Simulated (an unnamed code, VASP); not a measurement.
## One calculation of Bi2Te3, two programs

```xyz
5
Lattice="2.1930 1.2661 10.1657 -2.1930 1.2661 10.1657 0.0000 -2.5323 10.1657" Properties=species:S:1:pos:R:3 pbc="T T T"
Bi    0.0000    0.0000   12.1988
Bi    0.0000   -0.2000   18.2982
Te    0.0000    0.0000    0.0000
Te    0.0000    0.0000    6.3891
Te    0.0000    0.0000   24.1079
```

Alike in both runs: task single point; functional PBE; k mesh 6 × 6 × 6; no spin polarisation.

|  | VASP | unnamed code |
| --- | --- | --- |
| version | VASP 6.6.1 | unnamed code |
| potentials or method | VASP PAW PBE potentials, release 64 (Bi_d, Te), cutoff 520 eV | plane waves, PAW |
| occupations | gaussian, width 0.01 eV | fixed |
| valence electrons in the cell | 48 | 78 |

VASP gave:

| Quantity | Value |
| --- | --- |
| rms of the force components (eV/Å) | 0.222 |

Task: Estimate the unnamed code's values.

Result: rms of the force components (eV/Å): 0.220.

Atom by atom the forces differ by 0.006 eV/Å (rms over components). VASP's potentials hold 48 valence electrons a cell and the unnamed code's 78, so a difference there can come from the potentials and not from the codes.

Neither program's run includes spin-orbit coupling.

Time and hardware:

- unnamed code: 50 s of wall time on 1 thread of an Arm Neoverse V1.

Each run was timed once on a shared host, so it is rough. A time includes anything else that the run computed. The unnamed code was a development build.
